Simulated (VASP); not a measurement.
# ScSiS3 (Pm-3m) in VASP: notebook, part 2 of 2

VASP 6.6.1. Earlier steps stand in the parts before.

## Step 3: Relaxation of cell and atoms, PBE

This run uses another cell than the first one, of 16.91 Å³/atom.

INCAR reads:

```
PREC     = Accurate       # precision mode
ENCUT    = 500            # plane-wave cutoff, eV
EDIFF    = 1E-7           # SCF threshold, eV
ISMEAR   = 0              # smearing method
SIGMA    = 0.1            # smearing width, eV
LREAL    = False          # projectors in reciprocal space
LASPH    = True           # aspherical terms in the spheres
NELM     = 120            # most SCF steps
ALGO     = Normal         # electronic algorithm
ISIF     = 3              # what is computed and relaxed
LWAVE    = False          # write WAVECAR
LCHARG   = False          # write CHGCAR
GGA      = PE             # functional
IBRION   = 2              # ionic algorithm
NSW      = 90             # ionic steps
EDIFFG   = -0.04          # ionic threshold
GGA_COMPAT= False        
NELMIN   = 4
```

KPOINTS reads:

```
regular mesh
0
Gamma
  4 4 4
```

POSCAR reads:

```
ScSiS3
1.0
    4.3894858800      0.0000000000      0.0000000000
    0.0000000000      4.3894858800      0.0000000000
    0.0000000000      0.0000000000      4.3894858800
Sc Si S
1 1 3
Direct
    0.5000000000      0.5000000000      0.5000000000
    0.0000000000      0.0000000000      0.0000000000
    0.0000000000      0.0000000000      0.5000000000
    0.0000000000      0.5000000000      0.0000000000
    0.5000000000      0.0000000000      0.0000000000
```

Potentials or basis: VASP PAW PBE potentials, release 64 (Sc_sv, Si, S).

Launch:

```
cat potpaw_PBE.64/Sc_sv/POTCAR potpaw_PBE.64/Si/POTCAR potpaw_PBE.64/S/POTCAR > POTCAR
mpirun -np 1 vasp_std > vasp.out
```

OUTCAR:

```text
PREC = Accurate
   ENCUT = 500
   EDIFF = 1E-7
   ISMEAR = 0
   LREAL = False
   LASPH = True
   NELM = 120
   ISIF = 3
   GGA = PE
   IBRION = 2
   NSW = 90
   EDIFFG = -0.04
   NELMIN = 4

 ion  position               nearest neighbor table
   1  0.500  0.500  0.500-   3 3.10   4 3.10   5 3.10   4 3.10   5 3.10   3 3.10   5 3.10   5 3.10
                             3 3.10   4 3.10   4 3.10   3 3.10
   2  0.000  0.000  0.000-   3 2.19   4 2.19   5 2.19   3 2.19   4 2.19   5 2.19
   3  0.000  0.000  0.500-   2 2.19   2 2.19   1 3.10   1 3.10   1 3.10   1 3.10
   4  0.000  0.500  0.000-   2 2.19   2 2.19   1 3.10   1 3.10   1 3.10   1 3.10
   5  0.500  0.000  0.000-   2 2.19   2 2.19   1 3.10   1 3.10   1 3.10   1 3.10

  LATTYP: Found a simple cubic cell.
 ALAT       =     4.3894858800

  Lattice vectors:

 A1 = (   4.3894858800,   0.0000000000,   0.0000000000)
 A2 = (   0.0000000000,   4.3894858800,   0.0000000000)
 A3 = (   0.0000000000,   0.0000000000,   4.3894858800)

Analysis of symmetry for initial positions (statically):
=====================================================================
 Subroutine PRICEL returns:
 Original cell was already a primitive cell.

[... 149 lines left out ...]
   NGX = 17   NGY = 17   NGZ = 17

--------------------------------------- Ionic step        1  -------------------------------------------

 number of electron      32.9999987 magnetization

 Free energy of the ion-electron system (eV)
  ---------------------------------------------------
  ext. energy  EPLUGINS =         0.00000000
  ---------------------------------------------------
  free energy    TOTEN  =       -26.34998398 eV

  energy without entropy =      -26.34391875  energy(sigma->0) =      -26.34695136

------------------------ aborting loop because EDIFF is reached ----------------------------------------

  FORCE on cell =-STRESS in cart. coord.  units (eV):
  Direction    XX          YY          ZZ          XY          YZ          ZX
  --------------------------------------------------------------------------------------
  -------------------------------------------------------------------------------------
  Total        4.7310814      4.7310814      4.7310814     -0.0000000     -0.0000000     -0.0000000
  in kB       89.6251793     89.6251793     89.6251793     -0.0000000     -0.0000000     -0.0000000
  external PRESSURE =      89.6251793 kB  Pullay stress =       0.0000000 kB
[... 65 lines left out ...]
--------------------------------------- Ionic step        3  -------------------------------------------

 number of electron      33.0000015 magnetization

 Free energy of the ion-electron system (eV)
  ---------------------------------------------------
  ext. energy  EPLUGINS =         0.00000000
  ---------------------------------------------------
  free energy    TOTEN  =       -26.54746109 eV

  energy without entropy =      -26.53970977  energy(sigma->0) =      -26.54358543

 E-fermi :   6.7969     XC(G=0): -10.2368

 val. band max:        6.7485015793   @ k =   0.0000   0.0000   0.0000
 cond. band min:       6.8388872456   @ k =   0.2500   0.0000   0.0000
 fundamental gap:      0.0903856663
 Fermi energy:         6.7969206016

 k-point     1 :       0.0000    0.0000    0.0000
  band No.  band energies     occupation
      1     -45.0342      2.00000
      2     -23.5709      2.00000
      3     -23.5709      2.00000
      4     -23.5709      2.00000
      5      -9.4150      2.00000
      6      -5.6878      2.00000
[... 251 lines left out ...]
  FREE ENERGIE OF THE ION-ELECTRON SYSTEM (eV)
  ---------------------------------------------------
  free  energy   TOTEN  =       -26.5474610899 eV

  energy  without entropy=      -26.5397097718  energy(sigma->0) =      -26.54358543

 reached required accuracy - stopping structural energy minimisation
```

CONTCAR:

```text
ScSiS3
   1.00000000000000
     4.5176336308766682    0.0000000000000000   -0.0000000000000000
    -0.0000000000000000    4.5176336308766682   -0.0000000000000000
     0.0000000000000000   -0.0000000000000000    4.5176336308766682
  Sc              Si              S
     1     1     3
Direct
     0.5000000000000000    0.5000000000000000    0.5000000000000000
     0.0000000000000000    0.0000000000000000    0.0000000000000000
     0.0000000000000000    0.0000000000000000    0.5000000000000000
     0.0000000000000000    0.5000000000000000    0.0000000000000000
     0.5000000000000000    0.0000000000000000    0.0000000000000000

  0.00000000E+00  0.00000000E+00  0.00000000E+00
  0.00000000E+00  0.00000000E+00  0.00000000E+00
  0.00000000E+00  0.00000000E+00  0.00000000E+00
  0.00000000E+00  0.00000000E+00  0.00000000E+00
  0.00000000E+00  0.00000000E+00  0.00000000E+00
```

Wall time 68 s (1 thread of Intel Xeon 8481C, shared host); peak memory 0.19 GiB.

What came out:

| Property | Result |
| --- | --- |
| Free energy | -26.5475 eV |
| Relaxed volume | 18.44 Å³/atom |
| Relaxed cell | a = 4.518 Å, b = 4.518 Å, c = 4.518 Å, α = 90.00°, β = 90.00°, γ = 90.00° |
| Space group after relaxing (to 0.1 Å) | Pm-3m (No. 221) |
| Energy gained by relaxing | 39.5 meV/atom |
| Ionic steps | 3 |
| Pressure after relaxing | 0.0 GPa |

Step by step:
```csv
step,energy change (eV),largest force (eV/Å),pressure (GPa),volume (Å³)
1,0.0000,0.0000,8.96,84.57
2,-0.1437,0.0000,-3.68,96.69
3,-0.1975,0.0000,0.00,92.20
```

Final structure:
```
Sc Si S
1.0
     4.51763    0.00000    0.00000
     0.00000    4.51763    0.00000
     0.00000    0.00000    4.51763
Sc Si S
1 1 3
Cartesian
  2.2588 2.2588 2.2588
  0.0000 0.0000 0.0000
  0.0000 0.0000 2.2588
  0.0000 2.2588 0.0000
  2.2588 0.0000 0.0000
```

Caveat: the highest band is partly filled, so the run has too few bands.

## Step 4: Relaxation of cell and atoms, PBE

INCAR reads:

```
SYSTEM = ScSiS3
ALGO = Normal ; EDIFF = 1E-7
EDIFFG = -0.01 ; ENCUT = 500
GGA = PE ; GGA_COMPAT = .FALSE.
IBRION = 2 ; ISIF = 3
ISMEAR = 0 ; LASPH = .TRUE.
LCHARG = .FALSE. ; LREAL = .FALSE.
LWAVE = .FALSE. ; NELM = 120
NELMIN = 4 ; NSW = 100
PREC = Accurate ; SIGMA = 0.1
```

KPOINTS reads:

```
k-points
0
G
  8 8 8
  0 0 0
```

POSCAR, as its differences from that of step 3:

```diff
@@ -2,5 +2,5 @@
 1.0
-    4.3894858800      0.0000000000      0.0000000000
-    0.0000000000      4.3894858800      0.0000000000
-    0.0000000000      0.0000000000      4.3894858800
+    4.5143627495      0.0000000000      0.0000000000
+    0.0000000000      4.5143627495      0.0000000000
+    0.0000000000      0.0000000000      4.5143627495
 Sc Si S
```

Launch:

```
cat potpaw_PBE.64/Sc_sv/POTCAR potpaw_PBE.64/Si/POTCAR potpaw_PBE.64/S/POTCAR > POTCAR
mpirun -np 1 vasp_std > vasp.out
```

It took 2.9 min on 1 thread of Intel Xeon 8481C, shared host; peak memory 0.25 GiB.

It converged, with:

```yaml
Free_energy: -26.4353 eV
Relaxed_volume: 18.47 Å³/atom
Relaxed_cell: a = 4.520 Å, b = 4.520 Å, c = 4.520 Å, α = 90.00°, β = 90.00°, γ = 90.00°
Space_group_after_relaxing_to_0.1_Å: Pm-3m (No. 221)
Energy_gained_by_relaxing: 0.1 meV/atom
Ionic_steps: 3
Pressure_after_relaxing: 0.0 GPa
Band_gap_on_the_k_mesh: zero (an odd number of electrons rules out a gap without spin polarisation)
```

Step by step:
```
step  energy change (eV)  largest force (eV/Å)  pressure (GPa)  volume (Å³)
   1              0.0000                0.0000            0.32        92.00
   2             -0.0003                0.0000           -0.14        92.50
   3             -0.0003                0.0000            0.00        92.34
```

Final structure:
```
CELL_PARAMETERS angstrom
4.51994 0.00000 0.00000
0.00000 4.51994 0.00000
0.00000 0.00000 4.51994
ATOMIC_POSITIONS crystal
Sc 0.50000 0.50000 0.50000
Si 0.00000 0.00000 0.00000
S 0.00000 0.00000 0.50000
S 0.00000 0.50000 0.00000
S 0.50000 0.00000 0.00000
```

Levels at points of the mesh, in eV from the Fermi level:
| k point | band 14 | band 15 | band 16 | band 17 | band 18 | band 19 |
| --- | --- | --- | --- | --- | --- | --- |
| (0.00, 0.00, 0.00) | -1.81 | -1.51 | -1.51 | -1.51 | 0.03 | 0.03 |
| (0.50, 0.00, 0.00) | -3.15 | -2.00 | -2.00 | 0.34 | 0.44 | 0.88 |
| (0.50, 0.50, 0.00) | -3.09 | -2.34 | -0.54 | 0.42 | 0.60 | 1.44 |
| (0.50, 0.50, 0.50) | -0.03 | -0.03 | -0.03 | 0.57 | 0.57 | 0.57 |

Caveat: the highest band is partly filled, so the run has too few bands; an odd number of electrons without spin polarisation forces a metal; a magnetic or distorted state may lie lower.

## Step 5: The runs side by side

| task | spin | cell | k mesh | gap on the mesh (eV) | pressure (GPa) | relaxed volume (Å³/atom) |
| --- | --- | --- | --- | --- | --- | --- |
| single point | collinear | a = 4.514 Å, 5 atoms | 4 × 4 × 4 | none | 0.2 | - |
| relaxation of cell and atoms | off | relaxed from a = 4.389 Å, 5 atoms | 4 × 4 × 4 | - | 0.0 | 18.44 |
| relaxation of cell and atoms | off | relaxed from a = 4.514 Å, 5 atoms | 8 × 8 × 8 | none | 0.0 | 18.47 |

Alike in all rows: level PBE; potentials or basis VASP PAW PBE potentials, release 64 (Sc_sv, Si, S); cutoff (eV) 500; smearing gaussian 0.1 eV.

Caveats: the highest band is partly filled, so the run has too few bands (at least some runs); an odd number of electrons without spin polarisation forces a metal (at least some runs); a magnetic or distorted state may lie lower (at least some runs).

Total energies depend on the potentials used, so only differences within one code and one set of settings carry meaning.

The gap in the log of VASP goes by the Fermi energy; the results here count the filled bands.